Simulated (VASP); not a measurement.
# Ce2Sb5 (a cell with a defect) in VASP: single point with PBE

Aim: the single point of Ce2Sb5 (a cell with a defect) with PBE.

Everything below comes from runs of VASP 6.6.1. Logs are shortened: lines on timing, memory, paths and dates and some standing lists are left out, and cuts for length are marked.

## (1) The cell of the first run

The cell holds a defect, 7 atoms: a = 4.077 Å, b = 12.527 Å, c = 4.149 Å, α = 89.16°, β = 88.77°, γ = 78.57°.

## (2) Single point, PBE, collinear spin, zero start

POSCAR reads:

```
Ce2Sb5
1.0
    4.0762370000     -0.0742030000     -0.0440250000
    2.2584700000    -12.3212300000     -0.0903560000
    0.0441430000     -0.0230760000     -4.1490750000
Sb Ce
5 2
Direct
    0.0060340000      0.8632900000      0.2715580000
    0.8416620000      0.1281410000      0.7567970000
    0.3284840000      0.1454310000      0.2621160000
    0.1949180000      0.3960500000      0.7734550000
    0.6431240000      0.5903880000      0.2648610000
    0.0683810000      0.6513420000      0.6956920000
    0.7524270000      0.3288690000      0.2147830000
```

INCAR.step1 reads:

```
SYSTEM = Ce2Sb5
ALGO = Normal
EDIFF = 1E-6
ENCUT = 400
GGA = PE
GGA_COMPAT = .FALSE.
ISIF = 2
ISMEAR = -1
ISPIN = 2
LASPH = .TRUE.
LCHARG = .TRUE.
LMAXMIX = 6
LORBIT = 11
LREAL = .FALSE.
LWAVE = .FALSE.
MAGMOM = 0 0 0 0 0 0 0
NBANDS = 38
NEDOS = 2001
NELM = 200
PREC = Accurate
SIGMA = 0.1
```

KPOINTS.step1 reads:

```
Automatic mesh
0
Gamma
  5 2 4
  0 0 0.5
```

INCAR.step2 reads:

```
SYSTEM = Ce2Sb5
ALGO = Normal
EDIFF = 1E-6
ENCUT = 400
GGA = PE
GGA_COMPAT = .FALSE.
ICHARG = 11
ISIF = 2
ISMEAR = -5
ISPIN = 2
LASPH = .TRUE.
LCHARG = .FALSE.
LMAXMIX = 6
LORBIT = 11
LREAL = .FALSE.
LWAVE = .FALSE.
MAGMOM = 0 0 0 0 0 0 0
NEDOS = 1001
NELM = 200
PREC = Accurate
SIGMA = 0.1
```

KPOINTS.step2 reads:

```
k-points
0
G
  8 3 6
  0 0 0
```

Potentials or basis: VASP PAW PBE potentials, release 64 (Sb, Ce).

Command:

```sh
$ cat potpaw_PBE.64/Sb/POTCAR potpaw_PBE.64/Ce/POTCAR > POTCAR
$ cp INCAR.step1 INCAR
$ cp KPOINTS.step1 KPOINTS
$ mpirun -np 1 vasp_std > vasp.out
$ cp INCAR.step2 INCAR
$ cp KPOINTS.step2 KPOINTS
$ mpirun -np 1 vasp_std > vasp.out
```

OUTCAR:

```text
SYSTEM = Ce2Sb5
   EDIFF = 1E-6
   ENCUT = 400
   GGA = PE
   ICHARG = 11
   ISIF = 2
   ISMEAR = -5
   ISPIN = 2
   LASPH = .TRUE.
   LORBIT = 11
   LREAL = .FALSE.
   NELM = 200
   PREC = Accurate

 ion  position               nearest neighbor table
   1  0.006  0.863  0.272-   6 3.13
   2  0.842  0.128  0.757-   3 2.86   3 2.91   3 2.94   3 2.96   7 3.13   7 3.32
   3  0.328  0.145  0.262-   2 2.86   2 2.91   2 2.94   7 2.95   2 2.96   7 3.14   4 3.67   4 3.76

   4  0.195  0.396  0.773-   7 2.78   7 2.93   6 3.15   7 3.19   7 3.21   5 3.59   5 3.65   3 3.67
                             3 3.76
   5  0.643  0.590  0.265-   6 2.74   6 2.90   6 3.08   7 3.23   6 3.34   4 3.59   4 3.65
   6  0.068  0.651  0.696-   5 2.74   5 2.90   5 3.08   1 3.13   4 3.15   5 3.34
   7  0.752  0.329  0.215-   4 2.78   4 2.93   3 2.95   2 3.13   3 3.14   4 3.19   4 3.21   5 3.23
                             2 3.32

  LATTYP: Found a triclinic cell.
 ALAT       =     4.0771500299
 B/A-ratio  =     3.0724485224
 C/A-ratio  =     1.0177143235
 COS(alpha) =     0.0146005351
 COS(beta)  =     0.0215345101
 COS(gamma) =     0.1982290942

  Lattice vectors:

 A1 = (   4.0762370000,  -0.0742030000,  -0.0440250000)
 A2 = (   2.2584700000, -12.3212300000,  -0.0903560000)
 A3 = (   0.0441430000,  -0.0230760000,  -4.1490750000)

Analysis of symmetry for initial positions (statically):
=====================================================================
 Subroutine PRICEL returns:
 Original cell was already a primitive cell.

 Routine SETGRP: Setting up the symmetry group for a
 triclinic supercell.

 Subroutine GETGRP returns: Found  1 space group operations
 (whereof  1 operations were pure point group operations)
 out of a pool of  2 trial point group operations.

The static configuration has the point symmetry C_1 .

Analysis of symmetry for dynamics (positions and initial velocities):
=====================================================================
 Subroutine PRICEL returns:
 Original cell was already a primitive cell.

 Routine SETGRP: Setting up the symmetry group for a
 triclinic supercell.

 Subroutine GETGRP returns: Found  1 space group operations
 (whereof  1 operations were pure point group operations)
 out of a pool of  2 trial point group operations.

The dynamic configuration has the point symmetry C_1 .

Analysis of structural, dynamic, and magnetic symmetry:
=====================================================================
 Subroutine PRICEL returns:
 Original cell was already a primitive cell.

 Routine SETGRP: Setting up the symmetry group for a
 triclinic supercell.

 Subroutine GETGRP returns: Found  1 space group operations
 (whereof  1 operations were pure point group operations)
 out of a pool of  2 trial point group operations.

The overall configuration has the point symmetry C_1 .

 Subroutine INISYM returns: Found  1 space group operations
 (whereof  1 operations are pure point group operations),
 and found     1 'primitive' translations

----------------------------------------------------------------------------------------

                                     Primitive cell

  volume of cell :     207.6590

  direct lattice vectors                    reciprocal lattice vectors
     4.076237000 -0.074203000 -0.044025000     0.246170973  0.045105543  0.002368207
     2.258470000-12.321230000 -0.090356000    -0.001477701 -0.081434796  0.000437196
     0.044143000 -0.023076000 -4.149075000    -0.002579890  0.001294831 -0.241052226

  length of vectors
     4.077150030 12.526833585  4.149373984     0.250280375  0.081449375  0.241069509

  position of ions in fractional coordinates (direct lattice)
     0.006034000  0.863290000  0.271558000
     0.841662000  0.128141000  0.756797000
     0.328484000  0.145431000  0.262116000
     0.194918000  0.396050000  0.773455000
     0.643124000  0.590388000  0.264861000
     0.068381000  0.651342000  0.695692000
     0.752427000  0.328869000  0.214783000

  ion indices of the primitive-cell ions
   primitive index   ion index
                 1           1
                 2           2
                 3           3
                 4           4
                 5           5
                 6           6
                 7           7

----------------------------------------------------------------------------------------

 KPOINTS: k-points

Automatic generation of k-mesh.
 Grid dimensions read from file:
 generate k-points for:    8    3    6

 Generating k-lattice:

  Cartesian coordinates                     Fractional coordinates (reciprocal lattice)
     0.030771372  0.005638193  0.000296026     0.125000000  0.000000000  0.000000000
    -0.000492567 -0.027144932  0.000145732    -0.000000000  0.333333333  0.000000000
    -0.000429982  0.000215805 -0.040175371     0.000000000  0.000000000  0.166666667

  Length of vectors
     0.031285047  0.027149792  0.040178251

  Shift w.r.t. Gamma in fractional coordinates (k-lattice)
     0.000000000  0.000000000  0.000000000

 TETIRR: Found    432 inequivalent tetrahedra from      864

 Subroutine IBZKPT returns following result:
 ===========================================

 Found     74 irreducible k-points:

 Following reciprocal coordinates:
            Coordinates               Weight
  0.000000  0.000000  0.000000      1.000000
  0.125000 -0.000000  0.000000      2.000000
  0.250000 -0.000000  0.000000      2.000000
  0.375000  0.000000  0.000000      2.000000
  0.500000 -0.000000  0.000000      1.000000
  0.000000  0.333333  0.000000      2.000000
[... 16 lines left out ...]
  0.125000  0.333333  0.166667      2.000000
  0.250000  0.333333  0.166667      2.000000
 [... further k-points ...]
   k-points           NKPTS =     74   k-points in BZ     NKDIM =     74   number of bands    NBANDS=     29
   number of dos      NEDOS =   1001   number of ions     NIONS =      7
   total plane-waves  NPLWV =  65856
   dimension x,y,z NGX =    28 NGY =   84 NGZ =   28
   dimension x,y,z NGXF=    56 NGYF=  168 NGZF=   56
   ions per type =               5   2
   NGX,Y,Z   is equivalent  to a cutoff of  11.42, 11.15, 11.22 a.u.
   NGXF,Y,Z  is equivalent  to a cutoff of  22.83, 22.30, 22.44 a.u.
 SYSTEM =  Ce2Sb5
   PREC   = accura    normal or accurate (medium, high low for compatibility)
   ISTART =      0    job   : 0-new  1-cont  2-samecut
   ICHARG =     11    charge: 1-file 2-atom 10-const
   ISPIN  =      2    spin polarized calculation?
   LNONCOLLINEAR =      F non collinear calculations
   LSORBIT =      F    spin-orbit coupling
   LASPH  =      T    aspherical Exc in radial PAW
   ENCUT  =  400.0 eV  29.40 Ry    5.42 a.u.   6.65 20.43  6.77*2*pi/ulx,y,z
   NELM   =    200;   NELMIN=  2; NELMDL=  0     # of ELM steps
   EDIFF  = 0.1E-05   stopping-criterion for ELM
   LREAL  =      F    real-space projection
   EDIFFG = 0.1E-04   stopping-criterion for IOM
   NSW    =      0    number of steps for IOM
   IBRION =     -1    ionic relax: 0-MD 1-quasi-New 2-CG
   NFREE  =      0    steps in history (QN), initial steepest desc. (CG)
   ISIF   =      2    stress and relaxation
   ISYM   =      2    0-nonsym 1-usesym 2-fastsym
   POTIM  = 0.5000    time-step for ionic-motion
   TEBEG  =    0.0;   TEEND  =   0.0 temperature during run
   PSTRESS=    0.0 pullay stress
   NELECT =      49.0000    total number of electrons
   NUPDOWN=      -1.0000    fix difference up-down
   EMIN   =  10.00;   EMAX   =-10.00  energy-range for DOS
   EFERMI =   0.00;   METHOD = LEGACY
   ISMEAR =    -5;   SIGMA  =   0.10  broadening in eV -4-tet -1-fermi 0-gaus
   EFERMI_NEDOS =   21; number of points for ismear=-14 and -15
   IALGO  =     38    algorithm
   IMIX   =      4    mixing-type and parameters
     AMIX     =   0.40;   BMIX     =  1.00
     AMIX_MAG =   1.60;   BMIX_MAG =  1.00
  volume/ion in A,a.u.               =      29.67       200.19
  Fermi-wavevector in a.u.,A,eV,Ry     =   1.011634  1.911710 13.924238  1.023403
  Thomas-Fermi vector in A             =   2.144695
   LORBIT       =     11    0 simple, 1 ext, 2 COOP (PROOUT), +10 PAW based schemes
   GGA     = PE    functional components
   LHFCALC =     F    Hartree Fock is set to
   AEXX    =    0.0000 exact exchange contribution
   IVDW    =     0    specifies the selected vdW correction
   LEPSILON=     F    determine dielectric tensor
   LRPA    =     F    only Hartree local field effects (RPA)
 spin polarized calculation
 Fermi weights with tetrahedron method with Bloechl corrections
  energy-cutoff  :      400.00
  volume of cell :      207.66
 maximum number of plane-waves:      3791

 number of electron      48.9999998 magnetization      -0.0025722

 Free energy of the ion-electron system (eV)
  ---------------------------------------------------
  ext. energy  EPLUGINS =         0.00000000
  ---------------------------------------------------
  free energy    TOTEN  =       -33.39514144 eV

  energy without entropy =      -33.39514144  energy(sigma->0) =      -33.39514144

 E-fermi :   7.0006     XC(G=0):  -9.8262

 val. band max:        7.0393024075   @ k =   0.0000   0.0000   0.3333
 cond. band min:       6.9677123428   @ k =  -0.3750  -0.0000   0.3333
 fundamental gap:     -0.0715900646
 Fermi energy:         7.0006487465

 spin component 1

 k-point     1 :       0.0000    0.0000    0.0000
  band No.  band energies     occupation
      1     -27.4135      1.00000
      2     -27.2244      1.00000
      3     -10.4683      1.00000
      4     -10.3115      1.00000
      5     -10.2288      1.00000
      6     -10.1896      1.00000
[... 21 lines left out ...]
     28       7.5136      0.00000
     29       7.5417      0.00000
[... 705 lines left out ...]
 k-point    24 :       0.2500    0.3333    0.1667
  band No.  band energies     occupation
      1     -27.3963      1.00000
      2     -27.2062      1.00000
      3     -10.5023      1.00000
      4     -10.3532      1.00000
      5     -10.3199      1.00000
      6     -10.2721      1.00000
[... 21 lines left out ...]
     28       7.4200      0.00000
     29       7.5260      0.00000

 [... further k-points ...]

 spin component 2

 k-point     1 :       0.0000    0.0000    0.0000
  band No.  band energies     occupation
      1     -27.4142      1.00000
      2     -27.2243      1.00000
      3     -10.4684      1.00000
      4     -10.3120      1.00000
      5     -10.2294      1.00000
      6     -10.1902      1.00000
[... 21 lines left out ...]
     28       7.5093      0.00000
     29       7.5397      0.00000
[... 705 lines left out ...]
 k-point    24 :       0.2500    0.3333    0.1667
  band No.  band energies     occupation
      1     -27.3970      1.00000
      2     -27.2062      1.00000
      3     -10.5029      1.00000
      4     -10.3535      1.00000
      5     -10.3199      1.00000
      6     -10.2726      1.00000
[... 21 lines left out ...]
     28       7.4199      0.00000
     29       7.5204      0.00000

 [... further k-points ...]

------------------------ aborting loop because EDIFF is reached ----------------------------------------

  FORCE on cell =-STRESS in cart. coord.  units (eV):
  Direction    XX          YY          ZZ          XY          YZ          ZX
  --------------------------------------------------------------------------------------
  -------------------------------------------------------------------------------------
  Total       10.2720759     -1.1413311      6.9477293     -1.1112048     -0.0323811      1.1427529
  in kB       79.2534190     -8.8058529     53.6046763     -8.5734163     -0.2498339      8.8168227
  external PRESSURE =      41.3507475 kB  Pullay stress =       0.0000000 kB

 VOLUME and BASIS-vectors are now :
 -----------------------------------------------------------------------------
  energy-cutoff  :      400.00
  volume of cell :      207.66
      direct lattice vectors                 reciprocal lattice vectors
     4.076237000 -0.074203000 -0.044025000     0.246170973  0.045105543  0.002368207
     2.258470000-12.321230000 -0.090356000    -0.001477701 -0.081434796  0.000437196
     0.044143000 -0.023076000 -4.149075000    -0.002579890  0.001294831 -0.241052226

 POSITION                                       TOTAL-FORCE (eV/Angst)
 -----------------------------------------------------------------------------------
      1.98630    -10.64351     -1.20498         0.129686     -0.036475      0.236330
      3.75362     -1.65877     -3.18864         0.013223      0.904709      0.171572
      1.67900     -1.82231     -1.11514         0.567823      0.982629      0.060454
      1.72314     -4.91213     -3.25349         0.793036     -0.400263      2.130551
      3.96659     -7.32814     -1.18059        -1.312122      0.397724      2.261025
      1.78048     -8.04646     -2.94834         1.138199     -1.015657     -2.544295
      3.81929     -4.11286     -0.95399        -1.329845     -0.832667     -2.315637
 -----------------------------------------------------------------------------------
    total drift:                               -0.017895      0.079856      0.085119

  FREE ENERGIE OF THE ION-ELECTRON SYSTEM (eV)
  ---------------------------------------------------
  free  energy   TOTEN  =       -33.3951414415 eV

  energy  without entropy=      -33.3951414415  energy(sigma->0) =      -33.39514144

 total charge

# of ion       s       p       d       f       tot
--------------------------------------------------
    1        1.223   1.081   0.011   0.000   2.316
    2        1.203   1.217   0.048   0.000   2.468
    3        1.181   1.270   0.050   0.000   2.501
    4        1.161   1.392   0.028   0.000   2.581
    5        1.164   1.404   0.027   0.000   2.595
    6        2.027   5.697   1.027   0.865   9.617
    7        2.018   5.699   1.152   0.987   9.856
--------------------------------------------------
tot          9.977  17.760   2.343   1.853  31.933

 magnetization (x)

# of ion       s       p       d       f       tot
--------------------------------------------------
    1       -0.000  -0.000  -0.000   0.000  -0.000
    2       -0.000  -0.000   0.000   0.000  -0.000
    3       -0.000  -0.000  -0.000   0.000  -0.000
    4        0.000  -0.000  -0.000   0.000  -0.000
    5        0.000   0.000  -0.000   0.000   0.000
    6        0.000   0.000  -0.000  -0.001  -0.001
    7        0.000  -0.000  -0.000  -0.000  -0.000
--------------------------------------------------
tot          0.000  -0.000  -0.000  -0.001  -0.001
```

Wall time 9.5 min (1 thread of Intel Xeon 6975P-C (Granite Rapids), shared host); peak memory 0.62 GiB.

What came out:

```yaml
Net_moment: 0.00 μB per cell
Valence_electrons_inside_the_program's_atomic_spheres: Sb 2.32, 2.47, 2.50, 2.58, 2.60; Ce 9.62, 9.86
```

Levels at points of the mesh, in eV from the Fermi level:
Spin up:
| k point | band 22 | band 23 | band 24 | band 25 | band 26 | band 27 |
| --- | --- | --- | --- | --- | --- | --- |
| (0.00, 0.00, 0.00) | -0.41 | -0.04 | 0.10 | 0.25 | 0.34 | 0.49 |
| (0.50, 0.00, 0.00) | -1.01 | -0.52 | -0.34 | -0.04 | 0.17 | 0.36 |
| (0.00, 0.00, 0.50) | -0.63 | -0.59 | -0.32 | -0.19 | 0.41 | 0.44 |
| (0.50, 0.00, 0.50) | -0.79 | -0.50 | -0.40 | -0.23 | -0.05 | 0.45 |
Spin down:
```tsv
k point	band 20	band 21	band 22	band 23	band 24	band 25	band 26	band 27	band 28	band 29
(0.00, 0.00, 0.00)	-1.00	-0.55	-0.41	-0.04	0.10	0.25	0.34	0.49	0.51	0.54
(0.50, 0.00, 0.00)	-1.29	-1.25	-1.01	-0.52	-0.34	-0.04	0.17	0.35	0.39	0.50
(0.00, 0.00, 0.50)	-1.57	-1.06	-0.64	-0.59	-0.32	-0.19	0.41	0.44	0.47	0.50
(0.50, 0.00, 0.50)	-1.44	-1.35	-0.79	-0.50	-0.40	-0.23	-0.05	0.45	0.49	0.53
```

Caveat: the k points lie up to 0.38 Å⁻¹ apart; the magnetic or orbital state may not be the lowest; spin-orbit coupling is left out, which moves the levels of the heavy elements; semilocal functionals describe open f shells poorly, which spoils levels, moments and volumes; tetrahedron occupations give inexact forces and stress in metals.
